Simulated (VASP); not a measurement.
A run of VASP 6.6.1 is set up as follows.

POSCAR

```
HfO2
1.0
    3.5768243315      0.0000000000      0.0000000000
    0.0000000000      3.5768243315      0.0000000000
    0.0000000000      0.0000000000      5.2026739475
Hf O
2 4
Direct
    0.5000000000      0.5005205856      0.5000000000
    0.0000000000     -0.0005205856      0.0000000000
    0.0000000000      0.4993702564      0.6961635355
    0.5000000000      0.0006297436      0.8038364645
    0.5000000000     -0.0167746566      0.3038364645
    0.0000000000      0.5167746566      0.1961635355
```

The input INCAR.step1:

```
ALGO     = Normal         # electronic algorithm
EDIFF    = 1E-4           # SCF threshold, eV
ENCUT    = 520            # plane-wave cutoff, eV
GGA      = PE             # functional
ISMEAR   = 0              # smearing method
LASPH    = T              # aspherical terms in the spheres
LCHARG   = F              # write CHGCAR
LREAL    = F              # projectors in reciprocal space
LWAVE    = T              # write WAVECAR
NBANDS   = 31             # bands
NELM     = 80             # most SCF steps
PREC     = Accurate       # precision mode
SIGMA    = 0.05           # smearing width, eV
```

File INCAR.step2:

```
ALGO     = Normal         # electronic algorithm
EDIFF    = 1E-6           # SCF threshold, eV
ENCUT    = 520            # plane-wave cutoff, eV
ISIF     = 2              # what is computed and relaxed
ISMEAR   = 0              # smearing method
ISTART   = 1            
LASPH    = T              # aspherical terms in the spheres
LCHARG   = F              # write CHGCAR
LMIXTAU  = T            
LREAL    = F              # projectors in reciprocal space
LWAVE    = F              # write WAVECAR
METAGGA  = R2SCAN         # meta-GGA
NBANDS   = 31             # bands
NELM     = 80             # most SCF steps
PREC     = Accurate       # precision mode
SIGMA    = 0.05           # smearing width, eV
```

File KPOINTS:

```
k-points
0
Gamma
  6 6 6
```

Potentials or basis: VASP PAW PBE potentials, release 64 (Hf_pv, O).

The run is started by

```sh
$ cat potpaw_PBE.64/Hf_pv/POTCAR potpaw_PBE.64/O/POTCAR > POTCAR
$ cp INCAR.step1 INCAR
$ mpirun -np 1 vasp_std > vasp.out
$ cp INCAR.step2 INCAR
$ mpirun -np 1 vasp_std > vasp.out
```

(1) What does it give for the band gap on the k mesh?

(2) Predict the pressure.

(3) Estimate the largest force.

Results:

(1) 5.24 eV (least direct gap 5.32 eV).

(2) -2.9 GPa.

(3) 1.603 eV/Å.

Caveat: the cell differs from its parent crystal (atoms displaced along a vibrational mode); the PAW data sets were made with another functional, which shifts forces and pressure a little; spin-orbit coupling is left out, which moves the levels of the heavy elements.

Run time: the r2SCAN single point behind this (6 atoms in its input) took 23 min of wall time on one MPI rank of Intel Xeon 8259CL. The host was shared with other jobs, which can slow a run.
